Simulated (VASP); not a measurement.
A run of VASP 6.6.1 is set up as follows.

The input INCAR:

```
ALGO = Normal
EDIFF = 1E-6
ENCUT = 600
GGA = PS
GGA_COMPAT = False
ISIF = 2
ISMEAR = 0
ISPIN = 2
LASPH = True
LCHARG = False
LMAXMIX = 4
LORBIT = 11
LREAL = False
LWAVE = False
MAGMOM = 0.71 0.12
NBANDS = 19
NELM = 200
PREC = Accurate
SIGMA = 0.1
```

File KPOINTS:

```
k-points
0
Gamma
  18 18 18
```

Contents of POSCAR:

```
NiO
1.0
    0.0000000000      2.0580308990      2.0580308990
    2.0580308990      0.0000000000      2.0580308990
    2.0580308990      2.0580308990      0.0000000000
Ni O
1 1
Direct
    0.0000000000      0.0000000000      0.0000000000
    0.5000000000      0.5000000000      0.5000000000
```

Potentials or basis: VASP PAW PBE potentials, release 64 (Ni, O).

Command:

```bash
$ cat potpaw_PBE.64/Ni/POTCAR potpaw_PBE.64/O/POTCAR > POTCAR
$ mpirun -np 1 vasp_std > vasp.out
```

(1) Predict the site moments.

(2) Predict the net moment.

(3) Predict the pressure.

Results:

(1) Ni +1.00; O +0.16 μB.

(2) 1.20 μB per cell.

(3) -0.4 GPa.

Caveat: the PAW data sets were made with another functional, which shifts forces and pressure a little; a cell with one magnetic atom can't hold antiferromagnetic order, which such compounds often take; semilocal functionals often make such compounds metallic where correlation or magnetic order opens a gap, which also shifts bond lengths.

**What was measured.**

From “Local correlations, non-local screening, multiplets, and band formation in NiO”, 2012, arxiv:1210.6675, for a bulk crystal of NiO: band gap 4.3 eV.

A measured gap of NiO is 4.3 eV (quoted in “Local correlations, non-local screening, multiplets, and band formation in NiO”, 2012, arxiv:1210.6675); the calculated 0.00 eV misses it by -4.30 eV. So large a miss can be the level of theory's own, or it may mean another phase, state or a wrong row. The value is that of PBEsol on a finite k mesh, which can miss the band edges, without temperature or zero-point motion. Semilocal functionals fall short of measured gaps as a rule. The run's magnetic order (collinear spin, ferromagnetic start) needn't be the measured crystal's.

Cost: the PBEsol single point behind this (2 atoms in its input) took 9.1 min of wall time on one MPI rank of virtual AMD Turin. The host was shared, so the time is rough.
